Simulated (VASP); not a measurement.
# Ga16As16H (a cell with a defect) in VASP: notebook

Runs on Ga16As16H (a cell with a defect). Level: PBE. Tasks: single point.

Program: VASP 6.6.1. These are calculated values, not measurements. Logs are shortened: lines on timing, memory, paths and dates and some standing lists are left out, and cuts for length are marked.

### 1 The cell of the first run

The cell holds a defect, 33 atoms: a = 9.812 Å, b = 9.812 Å, c = 9.812 Å, α = 109.47°, β = 109.47°, γ = 109.47°.

### 2 Single point, PBE

Input file INCAR:

```
PREC     = Accurate       # precision mode
ENCUT    = 400            # plane-wave cutoff, eV
EDIFF    = 1E-6           # SCF threshold, eV
ISMEAR   = -1             # smearing method
SIGMA    = 0.01           # smearing width, eV
LREAL    = Auto         
LASPH    = True           # aspherical terms in the spheres
NELM     = 120            # most SCF steps
ALGO     = Normal         # electronic algorithm
ISIF     = 2              # what is computed and relaxed
LWAVE    = False          # write WAVECAR
LCHARG   = True           # write CHGCAR
GGA      = PE             # functional
LELF     = True           # ELF
LVHAR    = True         
NELECT   = 290.0        
NBANDS   = 166            # bands
GGA_COMPAT= False
```

Input file KPOINTS:

```
Automatic mesh
0
Gamma
  1 1 1
  0.25 0.25 0.25
```

Input file POSCAR:

```
Ga16As16H
1.0
   -5.6649742041      5.6649742041     -5.6649742041
    5.6649742041      5.6649742041      5.6649742041
    5.6649742041     -5.6649742041     -5.6649742041
Ga As H
16 16 1
Direct
    0.0029014616     -0.0021641316      0.0000000000
   -0.0029014616      0.2470985384      0.7449344068
   -0.0029014616      0.4949344068      0.4970985384
    0.0029014616      0.7500000000      0.2478358684
    0.2521641316      0.0050655932      0.7521641316
    0.2449344068      0.2470985384      0.4970985384
    0.2521641316      0.5021641316      0.2550655932
    0.2725232087      0.7500000000      0.0000000000
    0.5000000000     -0.0021641316      0.5029014616
    0.5000000000      0.2529014616      0.2478358684
    0.5000000000      0.5225232087      0.0000000000
    0.5000000000      0.7500000000      0.7725232087
    0.7274767913     -0.0225232087      0.2274767913
    0.7478358684      0.2529014616      0.0000000000
    0.7550655932      0.5021641316      0.7521641316
    0.7478358684      0.7500000000      0.5029014616
    0.0000000000      0.0000000000      0.7500000000
   -0.0099028528      0.2400971472      0.4900971472
    0.0000000000      0.5000000000      0.2500000000
    0.0099028528      0.7500000000      0.0000000000
    0.2500000000      0.0000000000      0.5000000000
    0.2500000000      0.2500000000      0.2500000000
    0.2439235144      0.4939235144      0.0000000000
    0.2439235144      0.7500000000      0.7439235144
    0.5000000000      0.0060764856      0.2560764856
    0.5000000000      0.2599028528      0.0000000000
    0.5000000000      0.4939235144      0.7439235144
    0.5000000000      0.7500000000      0.5099028528
    0.7560764856      0.0060764856      0.0000000000
    0.7500000000      0.2500000000      0.7500000000
    0.7500000000      0.5000000000      0.5000000000
    0.7560764856      0.7500000000      0.2560764856
    0.5000000000      0.7500000000      0.0000000000
```

Potentials or basis: VASP PAW PBE potentials, release 64 (Ga_d, As, H).

Launch:

```sh
cat potpaw_PBE.64/Ga_d/POTCAR potpaw_PBE.64/As/POTCAR potpaw_PBE.64/H/POTCAR > POTCAR
mpirun -np 1 vasp_std > vasp.out
```

OUTCAR:

```text
PREC = Accurate
   ENCUT = 400
   EDIFF = 1E-6
   ISMEAR = -1
   LREAL = Auto
   LASPH = True
   NELM = 120
   ISIF = 2
   GGA = PE
   NELECT = 290.0

 ion  position               nearest neighbor table
   1  0.003  0.998  0.000-  29 2.45  22 2.45  17 2.45  20 2.46
   2  0.997  0.247  0.745-  23 2.45  17 2.45  30 2.45  18 2.46
   3  0.997  0.495  0.497-  24 2.45  19 2.45  31 2.45  18 2.46
   4  0.003  0.750  0.248-  32 2.45  21 2.45  19 2.45  20 2.46
   5  0.252  0.005  0.752-  24 2.45  21 2.45  17 2.45  26 2.46
   6  0.245  0.247  0.497-  27 2.45  22 2.45  21 2.45  18 2.46
[... 24 lines left out ...]
  31  0.750  0.500  0.500-  15 2.45  10 2.45  16 2.45   3 2.45
  32  0.756  0.750  0.256-  13 2.43  11 2.43   4 2.45  16 2.45
  33  0.500  0.750  0.000-

  LATTYP: Found a body centered cubic cell.
 ALAT       =    11.3299484082

  Lattice vectors:

 A1 = (  -5.6649742041,   5.6649742041,  -5.6649742041)
 A2 = (   5.6649742041,   5.6649742041,   5.6649742041)
 A3 = (   5.6649742041,  -5.6649742041,  -5.6649742041)

Analysis of symmetry for initial positions (statically):
=====================================================================
 Subroutine PRICEL returns:
 Original cell was already a primitive cell.

 Routine SETGRP: Setting up the symmetry group for a
 body centered cubic supercell.

 Subroutine GETGRP returns: Found 24 space group operations
 (whereof  2 operations were pure point group operations)
 out of a pool of 48 trial point group operations.

The static configuration has the point symmetry C_1h.
 The point group associated with its full space group is T_d .

Analysis of symmetry for dynamics (positions and initial velocities):
=====================================================================
 Subroutine PRICEL returns:
 Original cell was already a primitive cell.

 Routine SETGRP: Setting up the symmetry group for a
 body centered cubic supercell.

 Subroutine GETGRP returns: Found 24 space group operations
 (whereof  2 operations were pure point group operations)
 out of a pool of 48 trial point group operations.

The dynamic configuration has the point symmetry C_1h.
 The point group associated with its full space group is T_d .

 Subroutine INISYM returns: Found 24 space group operations
 (whereof  2 operations are pure point group operations),
 and found     1 'primitive' translations
[... 134 lines left out ...]
   LREAL  =      T    real-space projection
   EDIFFG = 0.1E-04   stopping-criterion for IOM
   NSW    =      0    number of steps for IOM
   IBRION =     -1    ionic relax: 0-MD 1-quasi-New 2-CG
   NFREE  =      0    steps in history (QN), initial steepest desc. (CG)
   ISIF   =      2    stress and relaxation
   ISYM   =      2    0-nonsym 1-usesym 2-fastsym
   POTIM  = 0.5000    time-step for ionic-motion
   TEBEG  =    0.0;   TEEND  =   0.0 temperature during run
   PSTRESS=    0.0 pullay stress
   NELECT =     290.0000    total number of electrons
   NUPDOWN=      -1.0000    fix difference up-down
   EMIN   =  10.00;   EMAX   =-10.00  energy-range for DOS
   EFERMI =   0.00;   METHOD = LEGACY
   ISMEAR =    -1;   SIGMA  =   0.01  broadening in eV -4-tet -1-fermi 0-gaus
   EFERMI_NEDOS =   21; number of points for ismear=-14 and -15
   IALGO  =     38    algorithm
   IMIX   =      4    mixing-type and parameters
     AMIX     =   0.40;   BMIX     =  1.00
     AMIX_MAG =   1.60;   BMIX_MAG =  1.00
  volume/ion in A,a.u.               =      22.04       148.71
  Fermi-wavevector in a.u.,A,eV,Ry     =   1.205007  2.277133 19.756228  1.452042
  Thomas-Fermi vector in A             =   2.340716
   LORBIT       =      0    0 simple, 1 ext, 2 COOP (PROOUT), +10 PAW based schemes
   GGA     = PE    functional components
   LHFCALC =     F    Hartree Fock is set to
   AEXX    =    0.0000 exact exchange contribution
   IVDW    =     0    specifies the selected vdW correction
   LEPSILON=     F    determine dielectric tensor
   LRPA    =     F    only Hartree local field effects (RPA)
 non-spin polarized calculation
  energy-cutoff  :      400.00
  volume of cell :      727.20
 maximum number of plane-waves:     13172
 NGX is ok and might be reduce to    64
   NGX = 31   NGY = 31   NGZ = 31

 number of electron     290.0000015 magnetization

 Free energy of the ion-electron system (eV)
  ---------------------------------------------------
  ext. energy  EPLUGINS =         0.00000000
  ---------------------------------------------------
  free energy    TOTEN  =      -127.22269251 eV

  energy without entropy =     -127.22269251  energy(sigma->0) =     -127.22269251

 E-fermi :   3.6549     XC(G=0):  -9.5988

 val. band max:        3.3854172312   @ k =   0.2500   0.2500   0.2500
 cond. band min:       5.2980534891   @ k =   0.2500   0.2500   0.2500
 fundamental gap:      1.9126362579
 Fermi energy:         3.6549409451

 k-point     1 :       0.2500    0.2500    0.2500
  band No.  band energies     occupation
      1     -11.0319      2.00000
      2     -11.0319      2.00000
      3     -11.0319      2.00000
      4     -11.0247      2.00000
      5     -11.0247      2.00000
      6     -11.0247      2.00000
[... 149 lines left out ...]
    156       6.0843      0.00000
    157       6.0843      0.00000
 [bands above 157 left out]

------------------------ aborting loop because EDIFF is reached ----------------------------------------

  FORCE on cell =-STRESS in cart. coord.  units (eV):
  Direction    XX          YY          ZZ          XY          YZ          ZX
  --------------------------------------------------------------------------------------
  -------------------------------------------------------------------------------------
  Total       23.6262882     23.6262882     23.6262882     -0.0000000      0.0000000     -0.0000000
  in kB       52.0537809     52.0537809     52.0537809     -0.0000000      0.0000000     -0.0000000
  external PRESSURE =      52.0537809 kB  Pullay stress =       0.0000000 kB

 VOLUME and BASIS-vectors are now :
 -----------------------------------------------------------------------------
  energy-cutoff  :      400.00
  volume of cell :      727.20
      direct lattice vectors                 reciprocal lattice vectors
    -5.664974204  5.664974204 -5.664974204     0.000000000  0.088261655 -0.088261655
     5.664974204  5.664974204  5.664974204     0.088261655  0.088261655  0.000000000
     5.664974204 -5.664974204 -5.664974204     0.088261655  0.000000000 -0.088261655

 POSITION                                       TOTAL-FORCE (eV/Angst)
 -----------------------------------------------------------------------------------
      5.63628      5.66915      5.63628        -0.002794     -0.009314     -0.002794
     -0.02870      2.82831     -8.46876        -0.002794      0.009314      0.002794
     -0.02870      5.63628     -5.66080        -0.002794     -0.002794     -0.009314
      5.63628      2.86118      2.82831        -0.002794      0.002794      0.009314
      2.86118     -2.80379     -5.66080         0.002794      0.002794     -0.009314
      2.82831     -0.02870     -2.80379         0.009314     -0.002794      0.002794
[... 25 lines left out ...]
      1.41624      7.08122     -1.48509        -0.000000      0.000000     -0.031801
      1.41624      7.08122      1.41624        -0.000000      0.000000     -0.000000
 -----------------------------------------------------------------------------------
    total drift:                               -0.000050     -0.000068      0.000050

  FREE ENERGIE OF THE ION-ELECTRON SYSTEM (eV)
  ---------------------------------------------------
  free  energy   TOTEN  =      -127.2226925059 eV

  energy  without entropy=     -127.2226925059  energy(sigma->0) =     -127.22269251
```

OSZICAR:

```text
N       E                     dE             d eps       ncg     rms          rms(c)
DAV:   1     0.327191860761E+04    0.32719E+04   -0.10206E+05   332   0.213E+03
DAV:   2     0.566430493189E+03   -0.27055E+04   -0.26484E+04   356   0.621E+02
DAV:   3    -0.547695370276E+02   -0.62120E+03   -0.58292E+03   392   0.206E+02
DAV:   4    -0.127962623107E+03   -0.73193E+02   -0.71762E+02   416   0.660E+01
DAV:   5    -0.130598058644E+03   -0.26354E+01   -0.26226E+01   384   0.143E+01    0.126E+01
DAV:   6    -0.127549351687E+03    0.30487E+01   -0.60864E+00   472   0.142E+01    0.703E+00
DAV:   7    -0.127186945723E+03    0.36241E+00   -0.42552E+00   384   0.587E+00    0.213E+00
DAV:   8    -0.127193349127E+03   -0.64034E-02   -0.76796E-01   352   0.886E+00    0.762E-01
DAV:   9    -0.127223135616E+03   -0.29786E-01   -0.22154E-01   392   0.194E+00    0.297E-01
DAV:  10    -0.127221271986E+03    0.18636E-02   -0.61580E-02   408   0.166E+00    0.172E-01
DAV:  11    -0.127221941592E+03   -0.66961E-03   -0.12625E-02   400   0.633E-01    0.655E-02
DAV:  12    -0.127222663471E+03   -0.72188E-03   -0.24391E-03   448   0.189E-01    0.390E-02
DAV:  13    -0.127222701431E+03   -0.37961E-04   -0.36074E-04   424   0.121E-01    0.263E-02
DAV:  14    -0.127222690917E+03    0.10514E-04   -0.22617E-04   392   0.794E-02    0.773E-03
DAV:  15    -0.127222691573E+03   -0.65596E-06   -0.37644E-05   384   0.329E-02    0.210E-03
DAV:  16    -0.127222692506E+03   -0.93271E-06   -0.90199E-06   376   0.989E-03
   1 F= -.12722269E+03 E0= -.12722269E+03  d E =-.111245E-11
```

stdout:

```text
POSCAR found type information on POSCAR GaAsH
 POSCAR found :  3 types and      33 ions
 scaLAPACK will be used
 LDA part: xc-table for (Slater+PW92), standard interpolation
 POSCAR, INCAR and KPOINTS ok, starting setup
 FFT: planning ... GRIDC
 FFT: planning ... GRID_SOFT
 FFT: planning ... GRID
 WAVECAR not read
 entering main loop
 the old and the new charge density differ
 old charge density:   289.00000 new  290.00000
    0.126E+01
```

It took 7.7 min on 1 thread of Intel Xeon 8259CL, shared host; peak memory 0.58 GiB.

Results:

```
Free energy   : -127.2227 eV
Largest force : 0.032 eV/Å
```

Forces on the atoms (eV/Å):
```
Ga  -0.003 -0.009 -0.003
Ga  -0.003  0.009  0.003
Ga  -0.003 -0.003 -0.009
Ga  -0.003  0.003  0.009
Ga   0.003  0.003 -0.009
Ga   0.009 -0.003  0.003
Ga   0.003  0.009 -0.003
Ga   0.018 -0.018  0.018
Ga  -0.009 -0.003 -0.003
Ga  -0.009  0.003  0.003
Ga  -0.018 -0.018 -0.018
Ga  -0.018  0.018  0.018
Ga   0.018  0.018 -0.018
Ga   0.003 -0.009  0.003
Ga   0.009  0.003 -0.003
Ga   0.003 -0.003  0.009
As   0.000  0.000  0.000
As  -0.018 -0.018  0.018
As   0.000  0.000  0.000
As  -0.018  0.018 -0.018
As   0.000  0.000  0.000
As   0.000  0.000  0.000
As   0.000 -0.032  0.000
As   0.000  0.000  0.032
As   0.032  0.000  0.000
As   0.018  0.018  0.018
As  -0.032  0.000  0.000
As   0.018 -0.018 -0.018
As   0.000  0.032  0.000
As   0.000  0.000  0.000
As   0.000  0.000  0.000
As   0.000  0.000 -0.032
H    0.000  0.000  0.000
```

Levels at points of the mesh, in eV from the Fermi level:
```csv
k point,band 141,band 142,band 143,band 144,band 145,band 146,band 147,band 148,band 149,band 150
"(0.25, 0.25, 0.25)",-0.41,-0.33,-0.33,-0.33,-0.27,1.64,1.64,1.64,1.87,2.35
```

Caveat: the k points lie up to 0.78 Å⁻¹ apart; the cell carries a net charge on a neutralising background, which shifts energy and pressure; the cell is charged against a uniform background, so pressure and absolute levels hang on convention.

### 3 Single point, PBE

Input file INCAR:

```
SYSTEM = Ga16As16H
PREC = Accurate
ENCUT = 400
EDIFF = 1E-6
ISMEAR = -1
SIGMA = 0.01
LREAL = Auto
LASPH = .True.
NELM = 120
ALGO = Normal
ISIF = 2
LWAVE = .False.
LCHARG = .False.
GGA = PE
NBANDS = 166
NELECT = 288.0
GGA_COMPAT = .False.
```

KPOINTS is that of step 2.

Input file POSCAR:

```
Ga16As16H
1.0
   -5.6649742041      5.6649742041     -5.6649742041
    5.6649742041      5.6649742041      5.6649742041
    5.6649742041     -5.6649742041     -5.6649742041
Ga As H
16 16 1
Direct
    0.0038145826     -0.0005243111      0.0000000000
   -0.0038145826      0.2461854174      0.7456611063
   -0.0038145826      0.4956611063      0.4961854174
    0.0038145826      0.7500000000      0.2494756889
    0.2505243111      0.0043388937      0.7505243111
    0.2456611063      0.2461854174      0.4961854174
    0.2505243111      0.5005243111      0.2543388937
    0.2617846735      0.7500000000      0.0000000000
    0.5000000000     -0.0005243111      0.5038145826
    0.5000000000      0.2538145826      0.2494756889
    0.5000000000      0.5117846735      0.0000000000
    0.5000000000      0.7500000000      0.7617846735
    0.7382153265     -0.0117846735      0.2382153265
    0.7494756889      0.2538145826      0.0000000000
    0.7543388937      0.5005243111      0.7505243111
    0.7494756889      0.7500000000      0.5038145826
    0.0000000000      0.0000000000      0.7500000000
   -0.0045070213      0.2454929787      0.4954929787
    0.0000000000      0.5000000000      0.2500000000
    0.0045070213      0.7500000000      0.0000000000
    0.2500000000      0.0000000000      0.5000000000
    0.2500000000      0.2500000000      0.2500000000
    0.2454904678      0.4954904678      0.0000000000
    0.2454904678      0.7500000000      0.7454904678
    0.5000000000      0.0045095322      0.2545095322
    0.5000000000      0.2545070213      0.0000000000
    0.5000000000      0.4954904678      0.7454904678
    0.5000000000      0.7500000000      0.5045070213
    0.7545095322      0.0045095322      0.0000000000
    0.7500000000      0.2500000000      0.7500000000
    0.7500000000      0.5000000000      0.5000000000
    0.7545095322      0.7500000000      0.2545095322
    0.5000000000      0.7500000000      0.0000000000
```

Potentials or basis: VASP PAW PBE potentials, release 64 (Ga_d, As, H).

Launch:

```sh
cat potpaw_PBE.64/Ga_d/POTCAR potpaw_PBE.64/As/POTCAR potpaw_PBE.64/H/POTCAR > POTCAR
mpirun -np 1 vasp_std > vasp.out
```

Wall time 11 min (1 thread of Intel Xeon 8259CL, shared host); peak memory 0.58 GiB.

It converged, with:

```
Free energy   : -133.8839 eV
Largest force : 0.025 eV/Å
```

Forces in eV/Å, atoms in the order of the input:
```
Ga   0.004 -0.005  0.004
Ga   0.004  0.005 -0.004
Ga   0.004  0.004 -0.005
Ga   0.004 -0.004  0.005
Ga  -0.004 -0.004 -0.005
Ga   0.005  0.004 -0.004
Ga  -0.004  0.005  0.004
Ga  -0.015  0.015 -0.015
Ga  -0.005  0.004  0.004
Ga  -0.005 -0.004 -0.004
Ga   0.015  0.015  0.015
Ga   0.015 -0.015 -0.015
Ga  -0.015 -0.015  0.015
Ga  -0.004 -0.005 -0.004
Ga   0.005 -0.004  0.004
Ga  -0.004  0.004  0.005
As   0.000  0.000  0.000
As   0.000  0.000  0.000
As   0.000  0.000  0.000
As   0.000  0.000  0.000
As   0.000  0.000  0.000
As   0.000  0.000  0.000
As   0.000  0.004  0.000
As   0.000  0.000 -0.004
As  -0.004  0.000  0.000
As   0.000  0.000  0.000
As   0.004  0.000  0.000
As   0.000  0.000  0.000
As   0.000 -0.004  0.000
As   0.000  0.000  0.000
As   0.000  0.000  0.000
As   0.000  0.000  0.004
H    0.000  0.000  0.000
```

Levels at points of the mesh, in eV from the Fermi level:
```tsv
k point	band 142	band 143	band 144	band 145	band 146	band 147	band 148	band 149
(0.25, 0.25, 0.25)	-0.01	-0.01	-0.01	-0.01	2.06	2.06	2.06	2.20
```

Caveat: the k points lie up to 0.78 Å⁻¹ apart; the cell carries a net charge on a neutralising background, which shifts energy and pressure; the cell is charged against a uniform background, so pressure and absolute levels hang on convention.
